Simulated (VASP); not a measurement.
# WSeS in VASP: single point with PBEsol+D3(BJ)

Aim: the single point of WSeS with PBEsol+D3(BJ).

All numbers are computed with VASP 6.6.1; they aren't measurements. Logs are shortened: lines on timing, memory, paths and dates and some standing lists are left out, and cuts for length are marked.

### 1 The cell of the first run

The cell holds a slab with vacuum, 3 atoms: a = 3.181 Å, b = 3.181 Å, c = 24.760 Å, α = 90.00°, β = 90.00°, γ = 120.00°.

### 2 Single point, PBEsol+D3(BJ)

File INCAR:

```
SYSTEM = WSeS
PREC = Accurate
ENCUT = 400
EDIFF = 1E-6
ISMEAR = 0
SIGMA = 0.04
LREAL = .False.
LASPH = .True.
NELM = 120
ALGO = Normal
ISIF = 2
LWAVE = .False.
LCHARG = .False.
LDIPOL = .True.
IDIPOL = 3
DIPOL = 0.5 0.5 0.625
GGA = PS
IVDW = 12
NBANDS = 20
GGA_COMPAT = .False.
NELMDL = -8
```

File KPOINTS:

```
Automatic mesh
0
Gamma
  12 12 1
  0 0 0
```

File POSCAR:

```
WSeS
1.0
    3.1812229982      0.0000000000      0.0000000000
   -1.5906114991      2.7550199315      0.0000000000
    0.0000000000      0.0000000000     24.7600000000
S W Se
1 1 1
Direct
    0.0000000000      0.0000000000      0.5606985466
    0.3333333333      0.6666666667      0.6226852651
    0.0000000000      0.0000000000      0.6918646837
```

Potentials or basis: VASP PAW PBE potentials, release 64 (S, W_sv, Se).

Started as:

```
$ cat potpaw_PBE.64/S/POTCAR potpaw_PBE.64/W_sv/POTCAR potpaw_PBE.64/Se/POTCAR > POTCAR
$ mpirun -np 1 vasp_std > vasp.out
```

OUTCAR:

```text
SYSTEM = WSeS
   PREC = Accurate
   ENCUT = 400
   EDIFF = 1E-6
   ISMEAR = 0
   LREAL = .False.
   LASPH = .True.
   NELM = 120
   ISIF = 2
   GGA = PS
   IVDW = 12
   NELMDL = -8
 IVDW          = 12

 ion  position               nearest neighbor table
   1  0.000  0.000  0.561-   2 2.39   2 2.39   2 2.39
   2  0.333  0.667  0.623-   1 2.39   1 2.39   1 2.39   3 2.51   3 2.51   3 2.51
   3  0.000  0.000  0.692-   2 2.51   2 2.51   2 2.51

  LATTYP: Found a hexagonal cell.
 ALAT       =     3.1812229982
 C/A-ratio  =     7.7831701877

  Lattice vectors:

 A1 = (   3.1812229982,   0.0000000000,   0.0000000000)
 A2 = (  -1.5906114991,   2.7550199315,   0.0000000000)
 A3 = (   0.0000000000,   0.0000000000,  24.7600000000)

Analysis of symmetry for initial positions (statically):
=====================================================================
 Subroutine PRICEL returns:
 Original cell was already a primitive cell.

 Routine SETGRP: Setting up the symmetry group for a
 hexagonal supercell.

 Subroutine GETGRP returns: Found  6 space group operations
 (whereof  6 operations were pure point group operations)
 out of a pool of 24 trial point group operations.

The static configuration has the point symmetry C_3v.

Analysis of symmetry for dynamics (positions and initial velocities):
=====================================================================
 Subroutine PRICEL returns:
 Original cell was already a primitive cell.

 Routine SETGRP: Setting up the symmetry group for a
 hexagonal supercell.

 Subroutine GETGRP returns: Found  6 space group operations
 (whereof  6 operations were pure point group operations)
 out of a pool of 24 trial point group operations.

The dynamic configuration has the point symmetry C_3v.

 Subroutine INISYM returns: Found  6 space group operations
 (whereof  6 operations are pure point group operations),
 and found     1 'primitive' translations

----------------------------------------------------------------------------------------

                                     Primitive cell

  volume of cell :     217.0049

  direct lattice vectors                    reciprocal lattice vectors
     3.181222998  0.000000000  0.000000000     0.314344515  0.181486890  0.000000000
    -1.590611499  2.755019932  0.000000000     0.000000000  0.362973781  0.000000000
     0.000000000  0.000000000 24.760000000     0.000000000  0.000000000  0.040387722

  length of vectors
     3.181222998  3.181222998 24.760000000     0.362973781  0.362973781  0.040387722
[... 76 lines left out ...]
   NELM   =    120;   NELMIN=  2; NELMDL= -8     # of ELM steps
   EDIFF  = 0.1E-05   stopping-criterion for ELM
   LREAL  =      F    real-space projection
[... 7 lines left out ...]
   TEBEG  =    0.0;   TEEND  =   0.0 temperature during run
   PSTRESS=    0.0 pullay stress
   NELECT =      26.0000    total number of electrons
   NUPDOWN=      -1.0000    fix difference up-down
   EMIN   =  10.00;   EMAX   =-10.00  energy-range for DOS
   EFERMI =   0.00;   METHOD = LEGACY
   ISMEAR =     0;   SIGMA  =   0.04  broadening in eV -4-tet -1-fermi 0-gaus
   EFERMI_NEDOS =   21; number of points for ismear=-14 and -15
   IALGO  =     38    algorithm
   IMIX   =      4    mixing-type and parameters
     AMIX     =   0.40;   BMIX     =  1.00
     AMIX_MAG =   1.60;   BMIX_MAG =  1.00
  volume/ion in A,a.u.               =      72.33       488.14
  Fermi-wavevector in a.u.,A,eV,Ry     =   0.807067  1.525135  8.862246  0.651357
  Thomas-Fermi vector in A             =   1.915617
   LORBIT       =      0    0 simple, 1 ext, 2 COOP (PROOUT), +10 PAW based schemes
   GGA     = PS    functional components
   LHFCALC =     F    Hartree Fock is set to
   AEXX    =    0.0000 exact exchange contribution
   IVDW    =    12    specifies the selected vdW correction
   LEPSILON=     F    determine dielectric tensor
   LRPA    =     F    only Hartree local field effects (RPA)
 non-spin polarized calculation
 Gauss-broadening in eV      SIGMA  =   0.04
  energy-cutoff  :      400.00
  volume of cell :      217.00
 maximum number of plane-waves:      3973
 NGX is ok and might be reduce to    24
   NGX = 11   NGY = 11   NGZ = 81

 dipolmoment           0.000000      0.000000      0.000020 electrons x Angstroem

 number of electron      25.9999999 magnetization

 dipolmoment           0.000000      0.000000     -0.033295 electrons x Angstroem

 Free energy of the ion-electron system (eV)
  ---------------------------------------------------
  ext. energy  EPLUGINS =         0.00000000
  ---------------------------------------------------
  free energy    TOTEN  =       -24.20456599 eV

  energy without entropy =      -24.20456599  energy(sigma->0) =      -24.20456599

 E-fermi :  -2.0444     XC(G=0):  -3.2465

 val. band max:       -2.3702659529   @ k =   0.3333   0.3333   0.0000
 cond. band min:      -0.5665742446   @ k =   0.1667   0.1667   0.0000
 fundamental gap:      1.8036917084
 Fermi energy:        -2.0443736798

 k-point     1 :       0.0000    0.0000    0.0000
  band No.  band energies     occupation
      1     -76.2224      2.00000
      2     -40.5191      2.00000
      3     -40.3158      2.00000
      4     -40.3158      2.00000
      5     -17.3876      2.00000
      6     -15.8043      2.00000
[... 426 lines left out ...]
     19       4.6121      0.00000
     20       6.8205      0.00000

------------------------ aborting loop because EDIFF is reached ----------------------------------------

 vacuum level on the upper side and lower side of the slab       (xc-potential included)        -0.346         0.327

 Edisp (eV)   -0.81779

 E8    (eV) :    -0.5614

  FORCE on cell =-STRESS in cart. coord.  units (eV):
  Direction    XX          YY          ZZ          XY          YZ          ZX
  --------------------------------------------------------------------------------------
  -------------------------------------------------------------------------------------
  Total       0.15415     0.15415     0.28921     0.00000    -0.00000     0.00000
  in kB       1.13810     1.13810     2.13530     0.00000    -0.00000     0.00000
  external pressure =        1.47 kB  Pullay stress =        0.00 kB

 VOLUME and BASIS-vectors are now :
 -----------------------------------------------------------------------------
  energy-cutoff  :      400.00
  volume of cell :      217.00
      direct lattice vectors                 reciprocal lattice vectors
     3.181222998  0.000000000  0.000000000     0.314344515  0.181486890  0.000000000
    -1.590611499  2.755019932  0.000000000     0.000000000  0.362973781  0.000000000
     0.000000000  0.000000000 24.760000000     0.000000000  0.000000000  0.040387722

 POSITION                                       TOTAL-FORCE (eV/Angst)
 -----------------------------------------------------------------------------------
      0.00000      0.00000     13.88290         0.000000     -0.000000     -0.123293
     -0.00000      1.83668     15.41769        -0.000000     -0.000000      0.047916
      0.00000      0.00000     17.13057         0.000000      0.000000      0.075377
 -----------------------------------------------------------------------------------
    total drift:                                0.000000     -0.000000      0.000259

  FREE ENERGIE OF THE ION-ELECTRON SYSTEM (eV)
  ---------------------------------------------------
  free  energy   TOTEN  =       -25.0223547829 eV

  energy  without entropy=      -25.0223547829  energy(sigma->0) =      -25.02235478

 vacuum level on the upper side and lower side of the slab         2.646         3.345
```

Wall time 2 min (1 thread of AMD EPYC 7R43 (Zen 3), shared host); peak memory 0.29 GiB.

What came out:

```
Free energy                : -25.0224 eV
Largest force              : 0.123 eV/Å
Band gap on the k mesh     : 1.80 eV (least direct gap 1.94 eV)
Dispersion energy per atom : -0.273 eV
```

Forces in eV/Å, atoms in the order of the input:
```
S    0.000  0.000 -0.123
W    0.000  0.000  0.048
Se   0.000  0.000  0.075
```

Levels at points of the mesh, in eV from the valence-band top:
| k point | band 9 | band 10 | band 11 | band 12 | band 13 | band 14 | band 15 | band 16 | band 17 | band 18 |
| --- | --- | --- | --- | --- | --- | --- | --- | --- | --- | --- |
| (0.00, 0.00, 0.00) | -2.67 | -2.39 | -1.16 | -1.16 | -0.22 | 3.11 | 3.11 | 3.40 | 3.40 | 4.57 |
| (0.50, 0.00, 0.00) | -4.38 | -3.23 | -2.23 | -0.96 | -0.87 | 2.91 | 3.13 | 3.97 | 4.79 | 5.00 |

Caveat: the PAW data sets were made with another functional, which shifts forces and pressure a little; spin-orbit coupling is left out, which moves the levels of the heavy elements.
